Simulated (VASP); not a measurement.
Wanted: the native input for a VASP 6.6.1 run.

```
Task                   : single point
Functional             : PBE
Potentials or basis    : VASP PAW PBE potentials, release 64 (Nb_sv)
Cutoff                 : 500 eV
k mesh                 : 18 × 18 × 18
Occupations            : gaussian, width 0.05 eV
Spin                   : no spin polarisation
Dipole correction      : no
Further INCAR settings : ALGO = Normal; EDIFF = 1e-06; NBANDS = 12
```

The structure of Nb lies in POSCAR:

```
Nb
1.0
   -1.6500000000      1.6500000000      1.6500000000
    1.6500000000     -1.6500000000      1.6500000000
    1.6500000000      1.6500000000     -1.6500000000
Nb
1
Direct
    0.0000000000      0.0000000000      0.0000000000
```

The input as run:

INCAR

```
PREC = Accurate ; ENCUT = 500
EDIFF = 1E-6 ; ISMEAR = 0
SIGMA = 0.05 ; LREAL = False
LASPH = True ; NELM = 120
ALGO = Normal ; ISIF = 2
LWAVE = False ; LCHARG = False
GGA = PE ; NBANDS = 12
GGA_COMPAT = False
```

KPOINTS

```
Automatic mesh
0
Gamma
  18 18 18
```

Potentials or basis: VASP PAW PBE potentials, release 64 (Nb_sv).

The run is started by

```sh
$ cat potpaw_PBE.64/Nb_sv/POTCAR > POTCAR
$ mpirun -np 1 vasp_std > vasp.out
```

Results of the run:

* Pressure: 1.2 GPa
* Band gap on the k mesh: zero (an odd number of electrons rules out a gap without spin polarisation)

It took 19 s on 1 thread of Intel Xeon 8481C, with other jobs on the host, peak memory 0.17 GiB.
